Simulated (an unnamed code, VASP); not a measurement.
## One calculation of Mg2Cl, two programs

The input INCAR:

```
ALGO = Normal
EDIFF = 1E-7
ENCUT = 520
GGA = PE
ISIF = 2
ISMEAR = 0
LASPH = T
LCHARG = F
LREAL = F
LWAVE = F
NBANDS = 20
NELM = 60
PREC = Accurate
SIGMA = 0.1
```

KPOINTS

```
k-points
0
Gamma
  4 4 6
```

Contents of POSCAR:

```
Mg2Cl
1.0
    5.7683217410      0.0000000000      0.0000000000
    0.0000000000      5.9439597428      0.0000000000
    0.0000000000      0.0000000000      3.8825242488
Mg Cl
4 2
Direct
    0.2250000000      0.8250000000      0.5000000000
    0.7250000000      0.6750000000      0.0000000000
    0.7750000000      0.1750000000      0.5000000000
    0.2750000000      0.3250000000      0.0000000000
    0.5000000000      0.5000000000      0.5000000000
    0.0000000000      0.0000000000      0.0000000000
```

Input for the unnamed code:

```yaml
crystal:
  lattice:
    - [5.768321741, 0.0, 0.0]
    - [0.0, 5.9439597428, 0.0]
    - [0.0, 0.0, 3.8825242488]
  atoms:
    - { symbol: Mg, position: [0.225, 0.825, 0.5] }
    - { symbol: Mg, position: [0.725, 0.675, 0.0] }
    - { symbol: Mg, position: [0.775, 0.175, 0.5] }
    - { symbol: Mg, position: [0.275, 0.325, 0.0] }
    - { symbol: Cl, position: [0.5, 0.5, 0.5] }
    - { symbol: Cl, position: [0.0, 0.0, 0.0] }
basis:
  ecutwfc: 420
kpoints:
  mp_grid: { grid: [4, 4, 6] }
hamiltonian:
  xc: pbe
scf:
  occupations: { method: gaussian, width: 0.1 }
  lower_state_search: "off"
output:
  forces: true
  stress: true
  eigenvalues: true
```

Alike in both runs: task single point; functional PBE; k mesh 4 × 4 × 6; occupations gaussian, width 0.1 eV; no spin polarisation.

|  | VASP | unnamed code |
| --- | --- | --- |
| version | VASP 6.6.1 | unnamed code |
| potentials or method | VASP PAW PBE potentials, release 64 (Mg, Cl) | scalar-relativistic, plane waves, PAW |
| plane-wave cutoff (eV) | 520 | 420 |
| valence electrons in the cell | 22 | 54 |

The unnamed code gave:

| Property | Result |
| --- | --- |
| gap on the k mesh at the Fermi level (eV) | none |
| pressure (GPa) | 7.1 |
| traceless stress, the component that is largest in VASP (GPa) | 1.38 |
| rms of the force components (eV/Å) | 0.311 |

Task: Which values does VASP return?

Result: gap on the k mesh at the Fermi level (eV): none; pressure (GPa): 7.1; traceless stress, the component that is largest in VASP (GPa): 1.38; rms of the force components (eV/Å): 0.310.

Atom by atom the forces differ by 0.001 eV/Å (rms over components). A gap of «none» marks a metal or a gap that the smearing closes. VASP's potentials hold 22 valence electrons a cell and the unnamed code's 54, so a difference there can come from the potentials and not from the codes.

Cost of the runs:

- unnamed code: 7.9 s of wall time on 1 thread of an Arm Neoverse V1, started by `dft run input.yaml --threads 1 --pin off --max-ram 2560MiB --backend cpu --events-out ev --progress --plain --runs-dir out`.

Each run was timed once on a host shared with other jobs, which can slow it. A time includes anything else that the run computed. The unnamed code was a development build.
